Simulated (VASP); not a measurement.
# BiSbS4 (P-3m1) in VASP: further runs

Runs on BiSbS4. Level: PBE. Tasks: single point.

Everything below comes from runs of VASP 6.6.1. Logs are shortened: lines on timing, memory, paths and dates and some standing lists are left out, and cuts for length are marked.

### 1 The cell of the first run

The structure is trigonal, space group P-3m1 (No. 164). The conventional cell has a = 3.896 Å, b = 3.896 Å, c = 10.560 Å, α = 90.00°, β = 90.00°, γ = 120.00°. Within 3.6 Å of Sb (site symmetry -3m) lie 6 S at 2.72 Å. Within 3.7 Å of Bi (site symmetry -3m) lie 6 S at 2.78 Å. Within 3.6 Å of S (site symmetry 3m) lie 3 Sb at 2.72 Å and 3 S at 3.09 Å. Within 3.7 Å of S (site symmetry 3m) lie 3 Bi at 2.78 Å and 3 S at 3.09 Å.

The cell was generated, and may not be a known phase.

### 2 Single point, PBE

Contents of INCAR:

```
SYSTEM = BiSbS4
PREC = Accurate
ENCUT = 500
EDIFF = 1E-6
ISMEAR = 0
SIGMA = 0.15
LREAL = .FALSE.
LASPH = .TRUE.
NELM = 120
ALGO = Normal
ISIF = 2
LWAVE = .FALSE.
LCHARG = .FALSE.
GGA = PE
NBANDS = 31
GGA_COMPAT = .FALSE.
```

Contents of KPOINTS:

```
Automatic mesh
0
G
  3 3 1
  0 0 0
```

Contents of POSCAR:

```
BiSbS4
1.0
    3.8962354767      0.0000000000      0.0000000000
   -1.9481177384      3.3742389020      0.0000000000
    0.0000000000      0.0000000000     10.5600723519
Sb Bi S
1 1 4
Direct
    0.0000000000      0.0000000000      0.5000000000
    0.0000000000      0.0000000000      0.0000000000
    0.6666666667      0.3333333333      0.6445443901
    0.6666666667      0.3333333333      0.1553939679
    0.3333333333      0.6666666667      0.8446060321
    0.3333333333      0.6666666667      0.3554556099
```

Potentials or basis: VASP PAW PBE potentials, release 64 (Sb, Bi_d, S).

Launch:

```
$ cat potpaw_PBE.64/Sb/POTCAR potpaw_PBE.64/Bi_d/POTCAR potpaw_PBE.64/S/POTCAR > POTCAR
$ mpirun -np 1 vasp_std > vasp.out
```

OUTCAR:

```text
SYSTEM = BiSbS4
   PREC = Accurate
   ENCUT = 500
   EDIFF = 1E-6
   ISMEAR = 0
   LREAL = .FALSE.
   LASPH = .TRUE.
   NELM = 120
   ISIF = 2
   GGA = PE

 ion  position               nearest neighbor table
   1  0.000  0.000  0.500-   3 2.72   6 2.72   3 2.72   6 2.72   3 2.72   6 2.72
   2  0.000  0.000  0.000-   4 2.78   5 2.78   4 2.78   5 2.78   4 2.78   5 2.78
   3  0.667  0.333  0.645-   1 2.72   1 2.72   1 2.72
   4  0.667  0.333  0.155-   2 2.78   2 2.78   2 2.78
   5  0.333  0.667  0.845-   2 2.78   2 2.78   2 2.78
   6  0.333  0.667  0.355-   1 2.72   1 2.72   1 2.72

  LATTYP: Found a hexagonal cell.
 ALAT       =     3.8962354767
 C/A-ratio  =     2.7103270362

  Lattice vectors:

 A1 = (   3.8962354767,   0.0000000000,   0.0000000000)
 A2 = (  -1.9481177384,   3.3742389020,   0.0000000000)
 A3 = (   0.0000000000,   0.0000000000,  10.5600723519)

Analysis of symmetry for initial positions (statically):
=====================================================================
 Subroutine PRICEL returns:
 Original cell was already a primitive cell.

 Routine SETGRP: Setting up the symmetry group for a
 hexagonal supercell.

 Subroutine GETGRP returns: Found 12 space group operations
 (whereof 12 operations were pure point group operations)
 out of a pool of 24 trial point group operations.

The static configuration has the point symmetry D_3d.

Analysis of symmetry for dynamics (positions and initial velocities):
=====================================================================
 Subroutine PRICEL returns:
 Original cell was already a primitive cell.

 Routine SETGRP: Setting up the symmetry group for a
 hexagonal supercell.

 Subroutine GETGRP returns: Found 12 space group operations
 (whereof 12 operations were pure point group operations)
 out of a pool of 24 trial point group operations.

The dynamic configuration has the point symmetry D_3d.

 Subroutine INISYM returns: Found 12 space group operations
 (whereof 12 operations are pure point group operations),
 and found     1 'primitive' translations

----------------------------------------------------------------------------------------

                                     Primitive cell

  volume of cell :     138.8315

[... 72 lines left out ...]
   ENCUT  =  500.0 eV  36.75 Ry    6.06 a.u.   7.10  7.10 19.25*2*pi/ulx,y,z
   NELM   =    120;   NELMIN=  2; NELMDL= -5     # of ELM steps
   EDIFF  = 0.1E-05   stopping-criterion for ELM
   LREAL  =      F    real-space projection
   EDIFFG = 0.1E-04   stopping-criterion for IOM
   NSW    =      0    number of steps for IOM
   IBRION =     -1    ionic relax: 0-MD 1-quasi-New 2-CG
   NFREE  =      0    steps in history (QN), initial steepest desc. (CG)
   ISIF   =      2    stress and relaxation
   ISYM   =      2    0-nonsym 1-usesym 2-fastsym
   POTIM  = 0.5000    time-step for ionic-motion
   TEBEG  =    0.0;   TEEND  =   0.0 temperature during run
   PSTRESS=    0.0 pullay stress
   NELECT =      44.0000    total number of electrons
   NUPDOWN=      -1.0000    fix difference up-down
   EMIN   =  10.00;   EMAX   =-10.00  energy-range for DOS
   EFERMI =   0.00;   METHOD = LEGACY
   ISMEAR =     0;   SIGMA  =   0.15  broadening in eV -4-tet -1-fermi 0-gaus
   EFERMI_NEDOS =   21; number of points for ismear=-14 and -15
   IALGO  =     38    algorithm
   IMIX   =      4    mixing-type and parameters
     AMIX     =   0.40;   BMIX     =  1.00
     AMIX_MAG =   1.60;   BMIX_MAG =  1.00
  volume/ion in A,a.u.               =      23.14       156.15
  Fermi-wavevector in a.u.,A,eV,Ry     =   1.116168  2.109253 16.950574  1.245832
  Thomas-Fermi vector in A             =   2.252780
   LORBIT       =      0    0 simple, 1 ext, 2 COOP (PROOUT), +10 PAW based schemes
   GGA     = PE    functional components
   LHFCALC =     F    Hartree Fock is set to
   AEXX    =    0.0000 exact exchange contribution
   IVDW    =     0    specifies the selected vdW correction
   LEPSILON=     F    determine dielectric tensor
   LRPA    =     F    only Hartree local field effects (RPA)
 non-spin polarized calculation
 Gauss-broadening in eV      SIGMA  =   0.15
  energy-cutoff  :      500.00
  volume of cell :      138.83
 maximum number of plane-waves:      3555
   NGX = 15   NGY = 15   NGZ = 39

 number of electron      44.0000009 magnetization

 Free energy of the ion-electron system (eV)
  ---------------------------------------------------
  ext. energy  EPLUGINS =         0.00000000
  ---------------------------------------------------
  free energy    TOTEN  =       -24.92404583 eV

  energy without entropy =      -24.92378572  energy(sigma->0) =      -24.92391577

 E-fermi :   5.7028     XC(G=0):  -9.8122

 val. band max:        5.3377222293   @ k =   0.3333   0.3333   0.0000
 cond. band min:       6.0725972406   @ k =   0.3333   0.0000   0.0000
 fundamental gap:      0.7348750113
 Fermi energy:         5.7027713615

 k-point     1 :       0.0000    0.0000    0.0000
  band No.  band energies     occupation
      1     -17.1174      2.00000
      2     -17.1174      2.00000
      3     -17.0980      2.00000
      4     -17.0696      2.00000
      5     -17.0696      2.00000
      6      -8.7960      2.00000
[... 91 lines left out ...]
     30      12.2086      0.00000
     31      13.0471      0.00000

------------------------ aborting loop because EDIFF is reached ----------------------------------------

  FORCE on cell =-STRESS in cart. coord.  units (eV):
  Direction    XX          YY          ZZ          XY          YZ          ZX
  --------------------------------------------------------------------------------------
  -------------------------------------------------------------------------------------
  Total        0.0609711      0.0609711     -0.1051445     -0.0000000      0.0000000     -0.0000000
  in kB        0.7036343      0.7036343     -1.2134142     -0.0000000      0.0000000     -0.0000000
  external PRESSURE =       0.0646182 kB  Pullay stress =       0.0000000 kB

 VOLUME and BASIS-vectors are now :
 -----------------------------------------------------------------------------
  energy-cutoff  :      500.00
  volume of cell :      138.83
      direct lattice vectors                 reciprocal lattice vectors
     3.896235477  0.000000000  0.000000000     0.256657999  0.148181565  0.000000000
    -1.948117738  3.374238902  0.000000000     0.000000000  0.296363129  0.000000000
     0.000000000  0.000000000 10.560072352     0.000000000  0.000000000  0.094696321

 POSITION                                       TOTAL-FORCE (eV/Angst)
 -----------------------------------------------------------------------------------
      0.00000      0.00000      5.28004        -0.000000      0.000000      0.000000
      0.00000      0.00000      0.00000        -0.000000      0.000000      0.000000
      1.94812      1.12475      6.80644         0.000000      0.000000     -0.052784
      1.94812      1.12475      1.64097         0.000000      0.000000     -0.002946
     -0.00000      2.24949      8.91910        -0.000000     -0.000000      0.002946
     -0.00000      2.24949      3.75364         0.000000     -0.000000      0.052784
 -----------------------------------------------------------------------------------
    total drift:                               -0.000000     -0.000000      0.000000

  FREE ENERGIE OF THE ION-ELECTRON SYSTEM (eV)
  ---------------------------------------------------
  free  energy   TOTEN  =       -24.9240458287 eV

  energy  without entropy=      -24.9237857190  energy(sigma->0) =      -24.92391577
```

Run time: 21 s. Hardware: 1 thread of Intel Xeon 8481C, shared host; peak memory 0.24 GiB.

What came out:

```yaml
Free_energy: -24.9240 eV
Pressure: 0.0 GPa
Largest_force: 0.053 eV/Å
Band_gap_on_the_k_mesh: 0.73 eV (least direct gap 0.78 eV)
```

Forces on the atoms (eV/Å):
```
Sb   0.000  0.000  0.000
Bi   0.000  0.000  0.000
S    0.000  0.000 -0.053
S    0.000  0.000 -0.003
S    0.000  0.000  0.003
S    0.000  0.000  0.053
```

Caveat: the k points lie up to 0.62 Å⁻¹ apart; spin-orbit coupling is left out, which moves the levels of the heavy elements. A k mesh can miss the band edges.

### 3 Single point, PBE

This run uses another cell than the first one, of 29.22 Å³/atom.

Contents of INCAR:

```
ALGO = Normal
EDIFF = 1E-6
ENCUT = 500
GGA = PE
GGA_COMPAT = False
ISIF = 2
ISMEAR = 0
LASPH = True
LCHARG = True
LELF = True
LREAL = False
LVHAR = True
LWAVE = False
NBANDS = 31
NELM = 120
PREC = Accurate
SIGMA = 0.1
```

Contents of KPOINTS:

```
k-points
0
Gamma
  6 6 2
```

Contents of POSCAR:

```
BiSbS4
1.0
    3.8671956002      0.0000000000      0.0000000000
   -1.9335978001      3.3490896311      0.0000000000
    0.0000000000      0.0000000000     13.5361471797
Sb Bi S
1 1 4
Direct
    0.0000000000      0.0000000000      0.0000000000
    0.0000000000      0.0000000000      0.5000000000
    0.3333333333      0.6666666667      0.8915659051
    0.3333333333      0.6666666667      0.3821366988
    0.6666666667      0.3333333333      0.6178633012
    0.6666666667      0.3333333333      0.1084340949
```

Potentials or basis: VASP PAW PBE potentials, release 64 (Sb, Bi_d, S).

Launch:

```
$ cat potpaw_PBE.64/Sb/POTCAR potpaw_PBE.64/Bi_d/POTCAR potpaw_PBE.64/S/POTCAR > POTCAR
$ mpirun -np 1 vasp_std > vasp.out
```

It took 82 s on 1 thread of Intel Xeon 8481C, shared host; peak memory 0.3 GiB.

It converged, with:

- Free energy: -24.7970 eV
- Pressure: -0.2 GPa
- Largest force: 0.235 eV/Å
- Band gap on the k mesh: zero (bands 22 and 23 overlap by 0.90 eV)

Forces in eV/Å, atoms in the order of the input:
```
Sb   0.000  0.000  0.000
Bi   0.000  0.000  0.000
S    0.000  0.000 -0.235
S    0.000  0.000 -0.176
S    0.000  0.000  0.176
S    0.000  0.000  0.235
```

Stress tensor (GPa, compression positive):
```
-0.84  0.00  0.00
 0.00 -0.84  0.00
 0.00  0.00  1.10
```

Levels at points of the mesh, in eV from the Fermi level:
| k point | band 19 | band 20 | band 21 | band 22 | band 23 | band 24 | band 25 | band 26 |
| --- | --- | --- | --- | --- | --- | --- | --- | --- |
| (0.00, 0.00, 0.00) | -1.30 | -0.75 | -0.75 | -0.74 | -0.05 | 1.07 | 2.05 | 2.47 |
| (0.50, 0.00, 0.00) | -1.65 | -1.25 | -0.90 | -0.76 | -0.60 | 2.51 | 3.12 | 3.96 |
| (0.00, 0.00, 0.50) | -1.34 | -0.75 | -0.75 | -0.43 | -0.20 | 1.07 | 2.05 | 2.47 |
| (0.50, 0.00, 0.50) | -1.64 | -1.19 | -0.90 | -0.77 | -0.69 | 2.55 | 3.09 | 3.98 |

Caveat: spin-orbit coupling is left out, which moves the levels of the heavy elements; this functional lacks dispersion, which binds layers or chains, so the pressure and a relaxed spacing across them are unreliable.
